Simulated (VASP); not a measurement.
Write the native input for VASP 6.6.1 that does the following.

- Task: single point
- Functional: PBE
- Dispersion: D3(BJ)
- Potentials or basis: VASP PAW PBE potentials, release 64 (Mo_sv, S)
- Cutoff: 500 eV
- k mesh: 12 × 12 × 12
- Occupations: methfessel-paxton, width 0.05 eV
- Spin: no spin polarisation
- Dipole correction: no
- Further INCAR settings: ALGO = Normal; EDIFF = 1e-06; NBANDS = 20

The structure of MoS2 lies in POSCAR:

```
MoS2
1.0
    1.6982055451      0.9804594286      5.1676571923
   -1.6982055451      0.9804594286      5.1676571923
    0.0000000000     -1.9609188573      5.1676571923
Mo S
1 2
Direct
    0.0000172715      0.0000172715      0.0000172715
    0.7535591261      0.7535591261      0.7535591261
    0.5797236023      0.5797236023      0.5797236023
```

The input as run:

INCAR

```
PREC = Accurate
ENCUT = 500
EDIFF = 1E-6
ISMEAR = 1
SIGMA = 0.05
LREAL = F
LASPH = T
NELM = 120
ALGO = Normal
ISIF = 2
LWAVE = F
LCHARG = F
GGA = PE
IVDW = 12
NBANDS = 20
GGA_COMPAT = F
```

KPOINTS

```
regular mesh
0
Gamma
  12 12 12
```

Potentials or basis: VASP PAW PBE potentials, release 64 (Mo_sv, S).

The run is started by

```sh
$ cat potpaw_PBE.64/Mo_sv/POTCAR potpaw_PBE.64/S/POTCAR > POTCAR
$ mpirun -np 1 vasp_std > vasp.out
```

Results of the run:

| Item | Value |
| --- | --- |
| Pressure | 2.4 GPa |
| Largest force | 2.328 eV/Å |
| Band gap on the k mesh | zero (bands 13 and 14 overlap by 1.21 eV) |
| Dispersion energy per atom | -0.442 eV |

Caveat: the stress differs along the axes, from -9 to 24 GPa; forces of over 1 eV/Å act on the atoms, so gaps and moduli don't describe the material at rest.

It took 5.3 min on 1 thread of Intel(R) Xeon(R) Processor (Emerald Rapids), on a shared host, peak memory 0.36 GiB.
